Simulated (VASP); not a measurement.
Here is a VASP 6.6.1 calculation.

Contents of INCAR:

```
ALGO = Normal
EDIFF = 1E-6
ENCUT = 600
GGA = PE
GGA_COMPAT = F
ISIF = 2
ISMEAR = 0
ISPIN = 2
LASPH = T
LCHARG = T
LDAU = T
LDAUJ = 0 0
LDAUL = 3 -1
LDAUPRINT = 1
LDAUTYPE = 2
LDAUU = 6 0
LELF = T
LMAXMIX = 6
LORBIT = 11
LREAL = F
LVHAR = T
LWAVE = F
MAGMOM = 5.43 -0.01
NBANDS = 26
NELM = 200
PREC = Accurate
SIGMA = 0.05
```

The input KPOINTS:

```
k-points
0
Gamma
  8 8 8
```

POSCAR

```
PmBi
1.0
    4.1211360596      0.0000000000      0.0000000000
    0.0000000000      4.1211360596      0.0000000000
    0.0000000000      0.0000000000      4.1211360596
Pm Bi
1 1
Direct
    0.0000000000      0.0000000000      0.0000000000
    0.5000000000      0.5000000000      0.5000000000
```

Potentials or basis: VASP PAW PBE potentials, release 64 (Pm, Bi_d).

The run is started by

```sh
$ cat potpaw_PBE.64/Pm/POTCAR potpaw_PBE.64/Bi_d/POTCAR > POTCAR
$ mpirun -np 1 vasp_std > vasp.out
```

(1) What does it give for the pressure?

(2) Predict the site moments.

(3) Estimate the net moment.

Results:

(1) -4.3 GPa.

(2) Pm +4.18; Bi -0.04 μB.

(3) 4.46 μB per cell.

Caveat: the magnetic or orbital state may not be the lowest; the cell stands under tension; the U is typed as a test and isn't derived for this compound.

Timing: the PBE+U single point behind this (2 atoms in its input) took 9.9 min (wall time) on one MPI rank of Intel Xeon 8259CL. The host was shared with other jobs, which can slow a run.
